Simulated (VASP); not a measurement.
Write the native input for VASP 6.6.1 that does the following.

* Task: relaxation of cell and atoms
* Functional: PBE
* Potentials or basis: VASP PAW PBE potentials, release 64 (In_d, P)
* Cutoff: 500 eV
* k mesh: 10 × 10 × 10
* Occupations: gaussian, width 0.02 eV
* Spin: no spin polarisation
* Dipole correction: no
* Further INCAR settings: ALGO = Normal; EDIFF = 1e-07; IBRION = 2; EDIFFG = -0.002; NSW = 100; ISIF = 3

The structure of InP lies in POSCAR:

```
InP
1.0
    0.0000000000      2.9795528667      2.9795528667
    2.9795528667      0.0000000000      2.9795528667
    2.9795528667      2.9795528667      0.0000000000
In P
1 1
Direct
    0.0000000000      0.0000000000      0.0000000000
    0.2500000000      0.2500000000      0.2500000000
```

One way to write it, as run:

INCAR

```
SYSTEM = InP
PREC = Accurate
ENCUT = 500
EDIFF = 1E-7
ISMEAR = 0
SIGMA = 0.02
LREAL = .False.
LASPH = .True.
NELM = 120
ALGO = Normal
ISIF = 3
LWAVE = .False.
LCHARG = .False.
GGA = PE
IBRION = 2
NSW = 100
EDIFFG = -0.002
GGA_COMPAT = .False.
NELMIN = 4
```

KPOINTS

```
Automatic mesh
0
Gamma
  10 10 10
  0 0 0
```

Potentials or basis: VASP PAW PBE potentials, release 64 (In_d, P).

The run is started by

```sh
$ cat potpaw_PBE.64/In_d/POTCAR potpaw_PBE.64/P/POTCAR > POTCAR
$ mpirun -np 1 vasp_std > vasp.out
```

Results of the run:

```
Relaxed volume                        : 26.43 Å³/atom
Relaxed cell                          : a = 4.213 Å, b = 4.213 Å, c = 4.213 Å, α = 60.00°, β = 60.00°, γ = 60.00°
Space group after relaxing (to 0.1 Å) : F-43m (No. 216)
Energy gained by relaxing             : 0.0 meV/atom
Ionic steps                           : 2
Pressure after relaxing               : 0.0 GPa
Band gap on the k mesh                : 0.44 eV
```

Caveat: semilocal functionals underestimate gaps, and a narrow one can read as zero; spin-orbit coupling is left out, which moves the levels of the heavy elements.

It took 33 s on 1 thread of Intel Xeon 8481C (shared host), peak memory 0.19 GiB.
